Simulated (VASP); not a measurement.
**Al3Co2: single point with PBE**

The system is Al3Co2.

```xyz
20
Lattice="6.8857 0.2998 -0.1355 0.2998 6.3232 0.0556 -0.1355 0.0556 6.4306" Properties=species:S:1:pos:R:3 pbc="T T T"
Al    1.4651    0.7899    5.8115
Al    6.1644    4.5344   -0.1362
Al    4.6005    2.3700    2.3443
Al    4.7578    5.1589    1.9114
Al    2.3133    5.5171    3.5632
Al    0.9810    2.3490    1.0737
Al    6.8140    5.9096    4.4242
Al    2.7828    4.7459    5.8520
Al    0.9449    5.3222    1.2196
Al   -1.1782    1.4908   -1.1855
Al    6.8468    3.5825    3.0628
Al    2.5123    2.3017    4.0342
Co    4.7106    6.3710   -0.6411
Co    4.6824    4.0158    4.2105
Co    6.1291    0.8831    1.1288
Co    1.1272    3.3414   -1.1127
Co    2.6118    0.5806    1.7124
Co    2.7304    3.9050    1.7638
Co    3.9344    2.5863   -0.0507
Co    0.6038    0.9869    3.5988
```

| Quantity | Value |
| --- | --- |
| Program | VASP 6.6.1 |
| Task | single point |
| Functional | PBE |
| Potentials or basis | VASP PAW PBE potentials, release 64 (Al, Co) |
| Cutoff | 400 eV |
| k mesh | 1 × 1 × 1, shifted |
| Occupations | fermi-dirac, width 0.1137 eV |
| Spin | no spin polarisation |
| Dipole correction | no |
| Mended | yes |
| Further INCAR settings | LREAL = Auto; ALGO = Normal; EDIFF = 1e-06; NBANDS = 70; ISYM = -1 |

| Property | Result |
| --- | --- |
| Pressure | 0.3 GPa |
| Largest force | 3.602 eV/Å |

Forces in eV/Å, atoms in the order of the input:
```
Al   0.788  0.354 -0.421
Al  -2.776 -2.246 -0.469
Al  -0.048 -0.673 -0.405
Al  -0.177  1.000  0.578
Al   1.387 -0.760 -0.346
Al  -0.080  0.467  0.789
Al  -1.745 -1.043 -0.255
Al   1.592 -0.801  1.312
Al   2.499 -0.806  1.509
Al   1.157  1.452 -0.350
Al  -0.159  0.305  0.229
Al   1.970  0.447 -0.993
Co  -1.069 -0.536  0.566
Co  -0.305  0.233 -0.116
Co  -1.748  1.548 -0.678
Co  -0.811 -0.106  0.225
Co   0.431  0.526 -1.025
Co   0.145 -0.470  0.729
Co  -0.703 -0.667  0.360
Co  -0.347  1.774 -1.237
```

Stress tensor (GPa, compression positive):
```
-1.81 -4.44 -4.92
-4.44  0.61 -3.41
-4.92 -3.41  2.02
```

Levels at points of the mesh, in eV from the Fermi level:
```tsv
k point	band 50	band 51	band 52	band 53	band 54	band 55	band 56	band 57	band 58	band 59
(0.25, 0.25, 0.25)	-0.44	-0.36	-0.22	-0.16	-0.11	0.04	0.16	0.26	0.87	1.19
```

Wall time 36 s on 1 thread of Intel(R) Xeon(R) 6975P-C (Granite Rapids), on a shared host, peak memory 0.27 GiB.

Caveat: the atoms stand as in a frame of molecular dynamics; the run has no spin polarisation. Spin polarisation is off, so any magnetic state and its effect on volume and gap are missing.
